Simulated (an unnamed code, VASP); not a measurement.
**One calculation of SiGe, two programs**

```
CELL_PARAMETERS angstrom
3.94342 0.00000 0.00000
-1.97171 3.41510 0.00000
0.00000 0.00000 6.51822
ATOMIC_POSITIONS crystal
Si 0.66667 0.33333 0.87455
Si 0.33333 0.66667 0.37455
Ge 0.66667 0.33333 0.50045
Ge 0.33333 0.66667 0.00045
```

Change from the starting cell: equal strain along all axes, cell held, atoms relaxed: +1.0 %.

Alike in both runs: functional r2SCAN; k mesh 12 × 12 × 4; occupations gaussian, width 0.02 eV; no spin polarisation.

The unnamed code relaxed the structure, and its values are those at the end. VASP's run is a single point on that final structure, the one shown.

```csv
,VASP,unnamed code
version,VASP 6.6.1,unnamed code
potentials or method,"VASP PAW PBE potentials, release 64 (Si, Ge_d)","scalar-relativistic, plane waves, PAW"
plane-wave cutoff (eV),520,500
valence electrons in the cell,36,36
```

The unnamed code gave:

| Quantity | Value |
| --- | --- |
| gap on the k mesh at the Fermi level (eV) | 0.70 |
| least direct gap on the mesh (eV) | 0.70 |
| pressure (GPa) | -2.4 |

Question: Which values does VASP return?

Answer: gap on the k mesh at the Fermi level (eV): 0.69; least direct gap on the mesh (eV): 0.69; pressure (GPa): -2.4.

VASP's potentials were made for PBE, not for r2SCAN. The unnamed code's warnings: stress scf threshold loose.

Run times:

|  | unnamed code | VASP |
| --- | --- | --- |
| wall time | 14 s | not given |
| run on | 1 thread | 1 core |
| processor | AMD EPYC 9R45 (Zen 5) | Intel Xeon 8259CL |
| launch command | `dft run input.yaml --threads 1 --pin off --max-ram 2560MiB --backend cpu --events-out ev --progress --plain --runs-dir out` | `mpirun -np 1 vasp_std > vasp.out` |

Each run was timed once on a host shared with other jobs, which can slow it. The unnamed code's time covers its whole relaxation, of 2 steps. The unnamed code was a development build. These times show the scale of the cost.
